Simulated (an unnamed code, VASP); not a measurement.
Pt in VASP and in the unnamed code

```
Pt
1.0
    -0.09734    1.87863    1.87863
     1.87863   -0.09734    1.87863
     1.87863    1.87863   -0.09734
Pt
1
Direct
  0.00000 0.00000 0.00000
```

Change from the starting cell: equal engineering shear yz, xz and xy -0.0500, equal normal strain along x, y and z -0.0100.

Alike in both runs: task single point; functional LDA; k mesh 20 × 20 × 20; occupations gaussian, width 0.15 eV; no spin polarisation.

|  | VASP | unnamed code |
| --- | --- | --- |
| version | VASP 6.6.1 | unnamed code |
| potentials or method | VASP PAW LDA potentials, release 64 (Pt), cutoff 520 eV | scalar-relativistic, plane waves, PAW |
| valence electrons in the cell | 10 | 18 |

```tsv
	VASP	unnamed code	unnamed code less VASP
gap on the k mesh at the Fermi level (eV)	none	none	-
pressure (GPa)	13.8	12.9	-0.92
traceless stress, the component that is largest in VASP (GPa)	5.59	5.49	-0.101
```

LDA's correlation is that of Perdew and Zunger in VASP and of Perdew and Wang (1992) in the unnamed code. A gap of «none» marks a metal or a gap that the smearing closes. VASP's potentials hold 10 valence electrons a cell and the unnamed code's 18, so a difference there can come from the potentials and not from the codes.

Spin-orbit coupling is off throughout.

Cost of the runs:

- unnamed code: 5.5 s of wall time on 1 thread of an Intel Xeon 6975P-C (Granite Rapids), started by `dft run input.yaml --threads 1 --pin off --max-ram 2048MiB --backend cpu --events-out ev --progress --plain --runs-dir out`.

Each run was timed once on a host shared with other jobs, which can slow it. A run may also have computed things that aren't shown. The unnamed code was a development build. These times show the scale of the cost.
